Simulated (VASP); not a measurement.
The system is ZrAs.

```xyz
2
Lattice="2.9486 0.0000 0.0000 -1.4743 2.5535 0.0000 0.0000 0.0000 5.8101" Properties=species:S:1:pos:R:3 pbc="T T T"
Zr    0.0000    0.0000    2.2580
As    0.0000    0.0000    5.7292
```

Program: VASP 6.6.1. Alike in all runs: task single point; potentials or basis VASP PAW PBE potentials, release 64 (Zr_sv, As); cell as given; cutoff (eV) 500.

Problem. Order these runs on this cell by their pressure, lowest first.
A. level PBEsol; spin non-collinear, zero start, SOC; k mesh 7 × 7 × 4; smearing fermi-dirac 0.05 eV
B. level PBE; spin off; k mesh 10 × 10 × 5; smearing gaussian 0.029 eV
C. level BLYP; spin off; k mesh 10 × 10 × 5; smearing fermi-dirac 0.05 eV

Solution. A (11.4 GPa), B (16.3 GPa), C (21.8 GPa).

Caveats: the PAW data sets were made with another functional, which shifts forces and pressure a little (at least some runs); an odd number of electrons without spin polarisation forces a metal (at least some runs); a magnetic or distorted state may lie lower (at least some runs); the stress differs along the axes, from 16 to 34 GPa (at least some runs); the stress differs along the axes, from 7 to 21 GPa (at least some runs); the stress differs along the axes, from 10 to 29 GPa (at least some runs).

Wall-clock times with 2 atoms in the input: BLYP single point, 30 s; PBE single point, 48 s; PBEsol single point with spin-orbit coupling, 1.9 min. They ran on one MPI rank of Intel Xeon 8481C. Launch command of the longest: `mpirun -np 1 vasp_ncl > vasp.out`. The times give a sense of scale, and aren't a controlled comparison. The hosts were shared, so the times are rough.
